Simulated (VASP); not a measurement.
Set up this calculation in VASP 6.6.1, as the native input.

```
Task                   : single point
Functional             : revPBE
Potentials or basis    : VASP PAW PBE potentials, release 64 (O)
Cutoff                 : 520 eV
k mesh                 : 1 × 1 × 1
Occupations            : fermi-dirac, width 0.01 eV
Spin                   : collinear spin, ferromagnetic start
Starting moments       : [1.0, 1.0] μB
Dipole correction      : no
Further INCAR settings : ALGO = Normal; EDIFF = 1e-06; NBANDS = 17
```

The structure of O2 lies in POSCAR:

```
O
1.0
   12.0000000000      0.0000000000      0.0000000000
    0.0000000000     12.3000000000      0.0000000000
    0.0000000000      0.0000000000     12.6000000000
O
2
Direct
    0.5000000000      0.5000000000      0.4514667759
    0.5000000000      0.5000000000      0.5485332241
```

One way to write it, as run:

INCAR

```
ALGO = Normal
EDIFF = 1E-6
ENCUT = 520
GGA = RE
ISIF = 2
ISMEAR = -1
ISPIN = 2
LASPH = T
LCHARG = F
LORBIT = 11
LREAL = F
LWAVE = F
MAGMOM = 1 1
NBANDS = 17
NELM = 150
PREC = Accurate
SIGMA = 0.01
```

KPOINTS

```
k-points
0
Gamma
  1 1 1
```

Potentials or basis: VASP PAW PBE potentials, release 64 (O).

Command:

```sh
$ cat potpaw_PBE.64/O/POTCAR > POTCAR
$ mpirun -np 1 vasp_gam > vasp.out
```

It gave:

```yaml
Largest_force: 1.058 eV/Å
Gap_between_the_frontier_levels: 2.36 eV
Net_moment: 2.00 μB per cell
Site_moments: O +0.81 μB
Valence_electrons_inside_the_program's_atomic_spheres: O 4.91
```

Caveat: the standard files for N, O and F lose accuracy on very short bonds; the PAW data sets were made with another functional, which shifts forces and pressure a little.

Run time: 12 min on 1 thread of Intel Xeon 8259CL (shared host), peak memory 1.8 GiB.
